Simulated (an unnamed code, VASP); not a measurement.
**One calculation of Ag2O, two programs**

```
CELL_PARAMETERS angstrom
4.68633 0.00000 0.00000
0.00000 4.68633 0.00000
0.00000 0.00000 4.68633
ATOMIC_POSITIONS crystal
Ag 0.75000 0.25000 0.75000
Ag 0.75000 0.75000 0.25000
Ag 0.25000 0.75000 0.75000
Ag 0.25000 0.25000 0.25000
O 0.50000 0.50000 0.50000
O 0.00000 0.00000 0.00000
```

Change from the starting cell: volume scaled by 0.98.

Alike in both runs: task single point; functional PBEsol; k mesh 6 × 6 × 6; occupations fermi-dirac, width 0.05 eV; no spin polarisation.

```csv
,VASP,unnamed code
version,VASP 6.6.1,unnamed code
potentials or method,"VASP PAW PBE potentials, release 64 (Ag, O), cutoff 600 eV","all-electron LAPW, scalar-relativistic"
```

VASP gave:

```
pressure (GPa) : 0.9
```

**Question.** Estimate the unnamed code's values.

**Answer.** Pressure (GPa): 1.2.

VASP's potentials were made for PBE, not for PBEsol. The unnamed code ran all-electron here, and VASP with PAW potentials.

Time and hardware:

|  | VASP | unnamed code |
| --- | --- | --- |
| wall time | not given | 29 s |
| run on | 1 core | 4 threads |
| processor | AMD EPYC 7R43 (Zen 3) | Arm Neoverse V2 |
| launch command | `mpirun -np 1 vasp_std > vasp.out` | `dft run input.yaml --threads 4 --pin off --max-ram 12288MiB --backend cpu --events-out ev --progress --plain --runs-dir out` |

Each run was timed once on a host shared with other jobs, which can slow it. A run may also have computed things that aren't shown. The unnamed code was a development build. These times show the scale of the cost.
